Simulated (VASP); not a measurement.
# Si12CO: single point with PBE

Si12CO, a slab with vacuum:

```xyz
14
Lattice="7.7351 0.0000 0.0000 0.0000 5.4695 0.0000 0.0000 0.0000 21.7238" Properties=species:S:1:pos:R:3 pbc="T T T"
Si    1.9338    0.0000    4.0000
Si    5.8013    0.0000    4.0000
Si    0.0000    1.3674    4.0000
Si    3.8675    1.3674    4.0000
Si    0.0000    2.7481    5.8880
Si    3.8675    2.7481    5.8880
Si    1.9338    4.0888    5.8880
Si    5.8013    4.0888    5.8880
Si    1.9338    0.0539    7.7238
Si    5.8013    0.0539    7.7238
Si    0.0000    1.3134    7.7238
Si    3.8675    1.3134    7.7238
C     0.0000    0.0539    9.1738
O    -0.1064   -1.1012    9.1738
```

```json
{"Program": "VASP 6.6.1", "Task": "single point", "Functional": "PBE", "Potentials or basis": "VASP PAW PBE potentials, release 64 (Si, C, O)", "Cutoff": "520 eV", "k mesh": "4 × 5 × 1", "Occupations": "gaussian, width 0.05 eV", "Spin": "no spin polarisation"}
```

```yaml
Largest_force: 4.289 eV/Å
Band_gap_on_the_k_mesh: zero (bands 29 and 30 overlap by 0.13 eV)
```

Forces in eV/Å, atoms in the order of the input:
```
Si   0.129  0.699  0.178
Si  -0.111  0.625  0.168
Si  -0.015 -0.550  0.228
Si  -0.013 -0.606 -0.176
Si  -0.044  0.419 -0.461
Si   0.008 -0.010  0.026
Si  -0.008 -0.068 -0.021
Si   0.030 -0.070 -0.051
Si   1.091 -0.003 -0.558
Si  -1.281  0.011 -0.911
Si   0.072  1.039 -0.787
Si  -0.074  0.307  0.177
C    0.589  1.953  0.137
O   -0.375 -3.747  2.051
```

Levels at points of the mesh, in eV from the Fermi level:
| k point | band 26 | band 27 | band 28 | band 29 | band 30 | band 31 | band 32 | band 33 |
| --- | --- | --- | --- | --- | --- | --- | --- | --- |
| (0.00, 0.00, 0.00) | -0.84 | -0.58 | -0.42 | -0.18 | 0.01 | 0.28 | 0.70 | 0.87 |
| (0.50, 0.00, 0.00) | -0.75 | -0.71 | -0.33 | -0.24 | -0.09 | 0.56 | 0.92 | 1.22 |

It took 22 min on 1 thread of Oxide Virtual Turin-like Processor, on a shared host, peak memory 0.95 GiB.
